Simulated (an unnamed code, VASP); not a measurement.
**Two plane-wave programs on Tl2Zn**

```
Zn Tl
1.0
    -2.52780    2.52780    3.37991
     2.52780   -2.52780    3.37991
     2.52780    2.52780   -3.37991
Zn Tl
1 2
Direct
  0.22737 0.22737 0.00000
  0.98162 0.48162 0.50000
  0.48162 0.98162 0.50000
```

Alike in both runs: functional PBE; k mesh 5 × 5 × 5; occupations gaussian, width 0.2 eV; no spin polarisation.

The unnamed code relaxed the structure, and its values are those at the end. VASP's run is a single point on that final structure, the one shown.

|  | VASP | unnamed code |
| --- | --- | --- |
| version | VASP 6.6.1 | unnamed code |
| potentials or method | VASP PAW PBE potentials, release 64 (Zn, Tl_d) | scalar-relativistic, plane waves, PAW |
| plane-wave cutoff (eV) | 500 | 420 |
| valence electrons in the cell | 38 | 38 |

|  | VASP | unnamed code | unnamed code less VASP |
| --- | --- | --- | --- |
| gap on the k mesh at the Fermi level (eV) | none | none | - |
| pressure (GPa) | 0.0 | 0.1 | +0.02 |
| rms of the force components (eV/Å) | 0.017 | 0.017 | -0.0003 |

A gap of «none» marks a metal or a gap that the smearing closes.

Spin-orbit coupling is off throughout.

How long it took:

- unnamed code: 12 s of wall time on 1 thread of an Intel Xeon 6975P-C (Granite Rapids), started by `dft run input.yaml --threads 1 --pin off --max-ram 2560MiB --backend cpu --events-out ev --progress --plain --runs-dir out`.

Each run was timed once on a shared host, so it is rough. The unnamed code's time covers its whole relaxation, of 6 steps. The unnamed code was a development build. These times show the scale of the cost.
